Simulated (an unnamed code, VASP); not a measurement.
# One calculation of BP, two programs

```
CELL_PARAMETERS angstrom
0.01123 2.25100 2.25100
2.25100 0.01123 2.25100
2.25100 2.25100 0.01123
ATOMIC_POSITIONS crystal
B 0.99978 0.99978 0.99978
P 0.75022 0.75022 0.75022
```

Change from the starting cell: equal xy, yz and zx engineering shears of +0.5 %, PAW files.

Alike in both runs: functional LDA; k mesh 8 × 8 × 8; no spin polarisation.

The unnamed code relaxed the structure, and its values are those at the end. VASP's run is a single point on that final structure, the one shown.

|  | VASP | unnamed code |
| --- | --- | --- |
| version | VASP 6.6.1 | unnamed code |
| potentials or method | VASP PAW LDA potentials, release 64 (B, P) | PAW with the unnamed code's default frozen-core files, scalar-relativistic |
| plane-wave cutoff (eV) | 500 | 420 |
| occupations | gaussian, width 0.01 eV | fixed |
| valence electrons in the cell | 8 | 8 |

The unnamed code gave:

| Item | Value |
| --- | --- |
| gap on the k mesh at the Fermi level (eV) | 1.16 |
| pressure (GPa) | 0.0 |

Question: What did VASP give for the same quantities?

Answer: gap on the k mesh at the Fermi level (eV): 1.16; pressure (GPa): -0.1.

LDA's correlation is that of Perdew and Zunger in VASP and of Perdew and Wang (1992) in the unnamed code.

How long it took:

- unnamed code: 4.5 s of wall time on 1 thread of an Arm Neoverse V1, started by `dft run input.yaml --threads 1 --pin off --max-ram 3072MiB --backend cpu --events-out ev --progress --plain --runs-dir out`.

Each time is that of a single run on a host shared with other jobs, which can slow it. The unnamed code's time covers its whole relaxation, of 3 steps. The unnamed code was a development build.
